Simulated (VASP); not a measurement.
# WS2 (P4_2/nmc) in VASP: a series of runs, part 2 of 2

VASP 6.6.1. The steps go on from the part before.

## 3. Single point, r2SCAN, collinear spin

This run uses another cell than the first one, of 17.45 Å³/atom.

POSCAR

```
WS2
1.0
    4.1938617013      0.0000000000      0.0000000000
    0.0000000000      4.1938617013      0.0000000000
    0.0000000000      0.0000000000      5.9526352685
W S
2 4
Direct
    0.0000000000      0.0000000000      0.0000000000
    0.5000000000      0.5000000000      0.5000000000
    0.0000000000      0.5000000000      0.2283448675
    0.0000000000      0.5000000000      0.7283448675
    0.5000000000      0.0000000000      0.2716551325
    0.5000000000      0.0000000000      0.7716551325
```

INCAR.step1

```
SYSTEM = WS2
ALGO = Normal
EDIFF = 1E-5
ENCUT = 550
GGA = PE
GGA_COMPAT = .FALSE.
ISMEAR = 0
ISPIN = 2
LASPH = .TRUE.
LCHARG = .FALSE.
LMAXMIX = 4
LREAL = .FALSE.
LWAVE = .TRUE.
MAGMOM = 1.4 1.4 0 0 0 0
NBANDS = 39
NELM = 200
PREC = Accurate
SIGMA = 0.1
```

INCAR.step2

```
SYSTEM = WS2
ALGO = Normal
EDIFF = 1E-6
ENCUT = 550
GGA_COMPAT = .FALSE.
ISIF = 2
ISMEAR = 0
ISPIN = 2
ISTART = 1
LASPH = .TRUE.
LCHARG = .FALSE.
LMAXMIX = 4
LMIXTAU = .TRUE.
LORBIT = 11
LREAL = .FALSE.
LWAVE = .FALSE.
MAGMOM = 1.4 1.4 0 0 0 0
METAGGA = R2SCAN
NBANDS = 39
NELM = 200
PREC = Accurate
SIGMA = 0.1
```

KPOINTS

```
k-points
0
G
  4 4 4
  0 0 0
```

Potentials or basis: VASP PAW PBE potentials, release 64 (W_sv, S).

The run is started by

```sh
$ cat potpaw_PBE.64/W_sv/POTCAR potpaw_PBE.64/S/POTCAR > POTCAR
$ cp INCAR.step1 INCAR
$ mpirun -np 1 vasp_std > vasp.out
$ cp INCAR.step2 INCAR
$ mpirun -np 1 vasp_std > vasp.out
```

OUTCAR:

```text
SYSTEM = WS2
   EDIFF = 1E-6
   ENCUT = 550
   ISIF = 2
   ISMEAR = 0
   ISPIN = 2
   ISTART = 1
   LASPH = .TRUE.
   LORBIT = 11
   LREAL = .FALSE.
   METAGGA = R2SCAN
   NELM = 200
   PREC = Accurate

 ion  position               nearest neighbor table
   1  0.000  0.000  0.000-   3 2.50   6 2.50   3 2.50   6 2.50   5 2.65   4 2.65   5 2.65   4 2.65

   2  0.500  0.500  0.500-   4 2.50   5 2.50   5 2.50   4 2.50   3 2.65   6 2.65   3 2.65   6 2.65

   3  0.000  0.500  0.228-   1 2.50   1 2.50   2 2.65   2 2.65
   4  0.000  0.500  0.728-   2 2.50   2 2.50   1 2.65   1 2.65
   5  0.500  0.000  0.272-   2 2.50   2 2.50   1 2.65   1 2.65
   6  0.500  0.000  0.772-   1 2.50   1 2.50   2 2.65   2 2.65

  LATTYP: Found a simple tetragonal cell.
 ALAT       =     4.1938617013
 C/A-ratio  =     1.4193685182

  Lattice vectors:

 A1 = (   4.1938617013,   0.0000000000,   0.0000000000)
 A2 = (   0.0000000000,   4.1938617013,   0.0000000000)
 A3 = (   0.0000000000,   0.0000000000,   5.9526352685)
[... 1687 lines left out ...]
  -------------------------------------------------------------------------------------
  Total       -0.0768081     -0.0768081      0.3022958      0.0000000      0.0000000      0.0000000
  in kB       -1.1753857     -1.1753857      4.6259963      0.0000000      0.0000000      0.0000000
  external PRESSURE =       0.7584083 kB  Pullay stress =       0.0000000 kB

 VOLUME and BASIS-vectors are now :
 -----------------------------------------------------------------------------
  energy-cutoff  :      550.00
  volume of cell :      104.70
      direct lattice vectors                 reciprocal lattice vectors
     4.193861701  0.000000000  0.000000000     0.238443724  0.000000000  0.000000000
     0.000000000  4.193861701  0.000000000     0.000000000  0.238443724  0.000000000
     0.000000000  0.000000000  5.952635268     0.000000000  0.000000000  0.167992822

 POSITION                                       TOTAL-FORCE (eV/Angst)
 -----------------------------------------------------------------------------------
      0.00000      0.00000      0.00000        -0.000000      0.000000      0.000000
      2.09693      2.09693      2.97632         0.000000     -0.000000      0.000000
      0.00000      2.09693      1.35925        -0.000000     -0.000000     -0.018836
      0.00000      2.09693      4.33557        -0.000000      0.000000     -0.018836
      2.09693      0.00000      1.61706        -0.000000     -0.000000      0.018836
      2.09693      0.00000      4.59338        -0.000000      0.000000      0.018836
 -----------------------------------------------------------------------------------
    total drift:                                0.000000      0.000000     -0.000000

  FREE ENERGIE OF THE ION-ELECTRON SYSTEM (eV)
  ---------------------------------------------------
  free  energy   TOTEN  =      -135.6702074415 eV

  energy  without entropy=     -135.6612191703  energy(sigma->0) =     -135.66571331

 total charge

# of ion       s       p       d       tot
------------------------------------------
    1        2.298   6.234   3.228  11.760
    2        2.298   6.234   3.228  11.760
    3        1.341   2.389   0.000   3.729
    4        1.341   2.389   0.000   3.729
    5        1.341   2.389   0.000   3.729
    6        1.341   2.389   0.000   3.729
--------------------------------------------------
tot          9.958  22.024   6.456  38.438

 magnetization (x)

# of ion       s       p       d       tot
------------------------------------------
    1        0.045   0.041   1.431   1.517
    2        0.045   0.041   1.431   1.517
    3       -0.001  -0.042   0.000  -0.043
    4       -0.001  -0.042   0.000  -0.043
    5       -0.001  -0.042   0.000  -0.043
    6       -0.001  -0.042   0.000  -0.043
--------------------------------------------------
tot          0.086  -0.087   2.862   2.861
```

OSZICAR.step1:

```text
N       E                     dE             d eps       ncg     rms          rms(c)
DAV:   1     0.494808191002E+03    0.49481E+03   -0.26541E+04  2944   0.138E+03
DAV:   2    -0.970595338618E+01   -0.50451E+03   -0.48230E+03  3080   0.389E+02
DAV:   3    -0.444298469271E+02   -0.34724E+02   -0.33553E+02  3546   0.941E+01
DAV:   4    -0.452932287051E+02   -0.86338E+00   -0.85838E+00  3400   0.149E+01
DAV:   5    -0.453081981513E+02   -0.14969E-01   -0.14966E-01  3424   0.213E+00    0.284E+01
DAV:   6    -0.429475010737E+02    0.23607E+01   -0.12028E+01  3151   0.189E+01    0.122E+01
DAV:   7    -0.426372606274E+02    0.31024E+00   -0.16955E+00  3140   0.776E+00    0.848E+00
DAV:   8    -0.425939222388E+02    0.43338E-01   -0.21680E-01  3215   0.283E+00    0.191E+00
DAV:   9    -0.425965381989E+02   -0.26160E-02   -0.22169E-02  3432   0.709E-01    0.465E-01
DAV:  10    -0.425982709104E+02   -0.17327E-02   -0.21986E-03  3337   0.231E-01    0.289E-01
DAV:  11    -0.425999784825E+02   -0.17076E-02   -0.54238E-03  3158   0.345E-01    0.857E-02
DAV:  12    -0.426000482275E+02   -0.69745E-04   -0.31565E-04  3296   0.819E-02    0.672E-02
DAV:  13    -0.426000635857E+02   -0.15358E-04   -0.12280E-05  2450   0.172E-02    0.427E-02
DAV:  14    -0.426000782847E+02   -0.14699E-04   -0.24443E-05  2738   0.214E-02    0.908E-03
DAV:  15    -0.426000811961E+02   -0.29114E-05   -0.38674E-06  2109   0.957E-03
   1 F= -.42600081E+02 E0= -.42589459E+02  d E =-.212443E-01  mag=     3.4707
```

It took 7.2 min on 1 thread of Oxide Virtual Turin-like, shared host; peak memory 0.3 GiB.

Results:

* Free energy: -135.6702 eV
* Pressure: 0.1 GPa
* Largest force: 0.019 eV/Å
* Net moment: 3.69 μB per cell
* Site moments: W +1.52; S -0.04 μB
* Valence electrons inside the program's atomic spheres: W 11.76; S 3.73

Forces on the atoms (eV/Å):
```
W    0.000  0.000  0.000
W    0.000  0.000  0.000
S    0.000  0.000 -0.019
S    0.000  0.000 -0.019
S    0.000  0.000  0.019
S    0.000  0.000  0.019
```

Caveat: the k points lie up to 0.37 Å⁻¹ apart; the PAW data sets were made with another functional, which shifts forces and pressure a little; spin-orbit coupling is left out, which moves the levels of the heavy elements.

## 4. Single point, r2SCAN, collinear spin

POSCAR

```
WS2
1.0
    4.3426507908      0.0000000000      0.0000000000
    0.0000000000      4.3426507908      0.0000000000
    0.0000000000      0.0000000000      6.2517458201
W S
2 4
Direct
    0.0000000000      0.0000000000      0.0000000000
    0.5000000000      0.5000000000      0.5000000000
    0.0000000000      0.5000000000      0.2030000000
    0.0000000000      0.5000000000      0.7030000000
    0.5000000000      0.0000000000      0.2970000000
    0.5000000000      0.0000000000      0.7970000000
```

INCAR.step1

```
ALGO = Normal
EDIFF = 1E-5
ENCUT = 550
GGA = PE
GGA_COMPAT = False
ISMEAR = 0
ISPIN = 2
LASPH = True
LCHARG = False
LMAXMIX = 4
LREAL = False
LWAVE = True
MAGMOM = 1.4 1.4 -0.05 -0.05 -0.05 -0.05
NBANDS = 39
NELM = 200
PREC = Accurate
SIGMA = 0.1
```

INCAR.step2

```
ALGO = Normal
EDIFF = 1E-6
ENCUT = 550
GGA_COMPAT = False
ISIF = 2
ISMEAR = 0
ISPIN = 2
ISTART = 1
LASPH = True
LCHARG = False
LMAXMIX = 4
LMIXTAU = True
LORBIT = 11
LREAL = False
LWAVE = False
MAGMOM = 1.4 1.4 -0.05 -0.05 -0.05 -0.05
METAGGA = R2SCAN
NBANDS = 39
NELM = 200
PREC = Accurate
SIGMA = 0.1
```

KPOINTS

```
k-points
0
Gamma
  4 4 4
```

The run is started by

```sh
$ cat potpaw_PBE.64/W_sv/POTCAR potpaw_PBE.64/S/POTCAR > POTCAR
$ cp INCAR.step1 INCAR
$ mpirun -np 1 vasp_std > vasp.out
$ cp INCAR.step2 INCAR
$ mpirun -np 1 vasp_std > vasp.out
```

Run time: 11 min. Hardware: 1 thread of Oxide Virtual Turin-like, shared host; peak memory 0.34 GiB.

Results (log left out):

| Property | Result |
| --- | --- |
| Free energy | -135.0457 eV |
| Pressure | -11.8 GPa |
| Largest force | 0.214 eV/Å |
| Net moment | 3.66 μB per cell |
| Site moments | W +1.56; S -0.06 μB |
| Valence electrons inside the program's atomic spheres | W 11.62; S 3.68 |

Forces on the atoms (eV/Å):
```
W    0.000  0.000  0.000
W    0.000  0.000  0.000
S    0.000  0.000  0.214
S    0.000  0.000  0.214
S    0.000  0.000 -0.214
S    0.000  0.000 -0.214
```

Stress tensor (GPa, compression positive):
```
-12.24   0.00   0.00
  0.00 -12.24   0.00
  0.00   0.00 -10.96
```

Levels at points of the mesh, in eV from the Fermi level:
Spin up:
| k point | band 24 | band 25 | band 26 | band 27 | band 28 | band 29 | band 30 | band 31 | band 32 | band 33 |
| --- | --- | --- | --- | --- | --- | --- | --- | --- | --- | --- |
| (0.00, 0.00, 0.00) | -1.85 | -1.69 | -1.36 | -1.36 | 0.42 | 0.88 | 1.61 | 1.61 | 3.16 | 3.16 |
| (0.50, 0.00, 0.00) | -2.29 | -1.81 | -1.81 | -1.02 | -1.02 | 0.53 | 0.53 | 1.94 | 1.94 | 2.36 |
| (0.50, 0.50, 0.00) | -3.24 | -1.90 | -1.90 | 0.40 | 0.40 | 0.50 | 0.50 | 1.49 | 1.49 | 2.29 |
| (0.00, 0.00, 0.50) | -2.20 | -1.70 | -1.70 | -1.32 | -1.32 | 0.84 | 0.84 | 2.78 | 2.78 | 2.79 |
| (0.50, 0.00, 0.50) | -3.28 | -2.02 | -2.02 | -1.72 | -1.72 | 0.27 | 0.27 | 2.58 | 2.58 | 2.83 |
| (0.50, 0.50, 0.50) | -2.52 | -0.97 | -0.97 | -0.43 | -0.43 | 0.61 | 0.61 | 0.61 | 0.61 | 2.71 |
Spin down:
| k point | band 22 | band 23 | band 24 | band 25 | band 26 | band 27 |
| --- | --- | --- | --- | --- | --- | --- |
| (0.00, 0.00, 0.00) | -1.68 | -1.37 | -1.37 | -0.44 | -0.29 | 0.70 |
| (0.50, 0.00, 0.00) | -3.12 | -1.97 | -1.97 | 0.10 | 0.10 | 0.94 |
| (0.50, 0.50, 0.00) | -2.80 | -2.52 | -2.52 | 0.73 | 0.73 | 1.29 |
| (0.00, 0.00, 0.50) | -3.11 | -1.29 | -1.29 | 0.15 | 0.15 | 0.39 |
| (0.50, 0.00, 0.50) | -3.67 | -3.19 | -3.19 | 0.04 | 0.04 | 0.17 |
| (0.50, 0.50, 0.50) | -3.44 | -1.46 | -1.46 | 0.93 | 0.93 | 0.97 |

Caveat: the k points lie up to 0.36 Å⁻¹ apart; the PAW data sets were made with another functional, which shifts forces and pressure a little; spin-orbit coupling is left out, which moves the levels of the heavy elements.

## 5. Summary

```tsv
spin	cell	gap on the mesh (eV)	pressure (GPa)	moment (μB)	largest force (eV/Å)
off	a = 4.343, b = 4.343, c = 6.252 Å, 6 atoms, atomic positions A	none	-16.3	-	0.63
collinear	a = 4.194, b = 4.194, c = 5.953 Å, 6 atoms, atomic positions B	none	0.1	3.69	0.02
collinear	a = 4.343, b = 4.343, c = 6.252 Å, 6 atoms, atomic positions A	none	-11.8	3.66	0.21
```

Alike in all rows: task single point; level r2SCAN; potentials or basis VASP PAW PBE potentials, release 64 (W_sv, S); k mesh 4 × 4 × 4; cutoff (eV) 550; smearing gaussian 0.1 eV.

Caveats: all runs use coarse meshes; the PAW data sets were made with another functional, which shifts forces and pressure a little; spin-orbit coupling is left out, which moves the levels of the heavy elements.

Absolute energies hang on the potentials; compare differences alone.
